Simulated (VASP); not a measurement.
Here is a VASP 6.6.1 calculation.

Contents of POSCAR:

```
ZnSnN2
1.0
    1.5045028136      0.9143422152      5.1498174729
   -1.5045028136      0.9143422152      5.1498174729
    0.0000000000     -1.8286844304      5.1498174729
Zn Sn N
1 1 2
Direct
    1.0000000000      0.0000000000      0.0000000000
    0.5000000000      0.5000000000      0.5000000000
    0.2516767161      0.2516767161      0.2380456260
    0.7483232839      0.7483232839      0.7619543740
```

File INCAR.step1:

```
SYSTEM = ZnSnN2
PREC     = Accurate       ! precision mode
ENCUT    = 520            ! plane-wave cutoff, eV
ISMEAR   = 0              ! smearing method
SIGMA    = 0.01           ! smearing width, eV
LREAL    = .FALSE.        ! projectors in reciprocal space
LASPH    = .TRUE.         ! aspherical terms in the spheres
NELM     = 60             ! most SCF steps
NBANDS   = 26             ! bands
GGA      = PE             ! functional
ALGO     = Normal         ! electronic algorithm
EDIFF    = 1E-4           ! SCF threshold, eV
LWAVE    = .TRUE.         ! write WAVECAR
LCHARG   = .FALSE.        ! write CHGCAR
```

File INCAR.step2:

```
SYSTEM = ZnSnN2
PREC     = Accurate       ! precision mode
ENCUT    = 520            ! plane-wave cutoff, eV
EDIFF    = 1E-6           ! SCF threshold, eV
ISMEAR   = 0              ! smearing method
SIGMA    = 0.01           ! smearing width, eV
LREAL    = .FALSE.        ! projectors in reciprocal space
LASPH    = .TRUE.         ! aspherical terms in the spheres
NELM     = 60             ! most SCF steps
ALGO     = Normal         ! electronic algorithm
ISIF     = 2              ! what is computed and relaxed
LWAVE    = .FALSE.        ! write WAVECAR
LCHARG   = .TRUE.         ! write CHGCAR
METAGGA  = R2SCAN         ! meta-GGA
LMIXTAU  = .TRUE.       
LELF     = .TRUE.         ! ELF
LVHAR    = .TRUE.       
NBANDS   = 26             ! bands
ISTART   = 1
```

KPOINTS

```
Automatic mesh
0
G
  10 10 10
  0 0 0
```

Potentials or basis: VASP PAW PBE potentials, release 64 (Zn, Sn_d, N).

Command:

```console
$ cat potpaw_PBE.64/Zn/POTCAR potpaw_PBE.64/Sn_d/POTCAR potpaw_PBE.64/N/POTCAR > POTCAR
$ cp INCAR.step1 INCAR
$ mpirun -np 1 vasp_std > vasp.out
$ cp INCAR.step2 INCAR
$ mpirun -np 1 vasp_std > vasp.out
```

Predict the pressure.

12.9 GPa.

Estimate the largest force.

0.017 eV/Å.

What does it give for the band gap on the k mesh?

1.33 eV (least direct gap 1.52 eV).

Stress tensor (GPa, compression positive):
```
24.36  0.00  0.00
 0.00  8.02 -2.47
 0.00 -2.47  6.28
```

Caveat: the cell differs from its parent crystal (uniaxial x strain -5.0%); the stress differs along the axes, from 6 to 24 GPa; the PAW data sets were made with another functional, which shifts forces and pressure a little; spin-orbit coupling is left out, which moves the levels of the heavy elements. A k mesh can miss the band edges.

Run time: the r2SCAN single point behind this (4 atoms in its input) took 17 min of wall time on one MPI rank of Intel Xeon 6975P-C (Granite Rapids). The host was shared with other jobs, which can slow a run.
